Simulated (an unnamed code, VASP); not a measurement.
**One calculation of TiAl3H, two programs**

```
CELL_PARAMETERS angstrom
5.01332 0.00000 0.00000
2.16500 4.52174 0.00000
0.00000 0.00000 22.06772
ATOMIC_POSITIONS crystal
Al 0.50000 0.00000 0.18126
Al 0.00000 0.50000 0.18126
Al 0.00000 0.00000 0.24180
Al 0.00000 0.50000 0.30612
Al 0.50000 0.00000 0.30612
Al 0.50000 0.50000 0.36559
Ti 0.50000 0.50000 0.24180
Ti 0.00000 0.00000 0.36244
H 0.00000 0.93517 0.45849
H 0.00000 0.06483 0.45849
```

Alike in both runs: task single point; functional LDA; k mesh 6 × 6 × 1; occupations gaussian, width 0.1 eV; no spin polarisation.

|  | VASP | unnamed code |
| --- | --- | --- |
| version | VASP 6.6.1 | unnamed code |
| potentials or method | VASP PAW LDA potentials, release 64 (Al, Ti_sv, H) | scalar-relativistic, plane waves, PAW |
| plane-wave cutoff (eV) | 520 | 420 |
| valence electrons in the cell | 44 | 44 |

```csv
,VASP,unnamed code,unnamed code less VASP
gap on the k mesh at the Fermi level (eV),none,none,-
rms of the force components (eV/Å),1.662,1.649,-0.0126
"work function, face that differs most (eV)",4.42,4.41,-0.010
```

The unnamed code warns that its potentials were made for another functional, while VASP's fit it. LDA's correlation is that of Perdew and Zunger in VASP and of Perdew and Wang (1992) in the unnamed code. A gap of «none» marks a metal or a gap that the smearing closes.

Run times:

|  | VASP | unnamed code |
| --- | --- | --- |
| wall time | not given | 34 s |
| run on | 1 core | 1 thread |
| processor | Intel Xeon 6975P-C (Granite Rapids) | Arm Neoverse V1 |
| launch command | `mpirun -np 1 vasp_std > vasp.out` | `dft run input.yaml --threads 1 --pin off --max-ram 3072MiB --backend cpu --events-out ev --progress --plain --runs-dir out` |

Each run was timed once on a shared host, so it is rough. A run may also have computed things that aren't shown. The unnamed code was a development build.
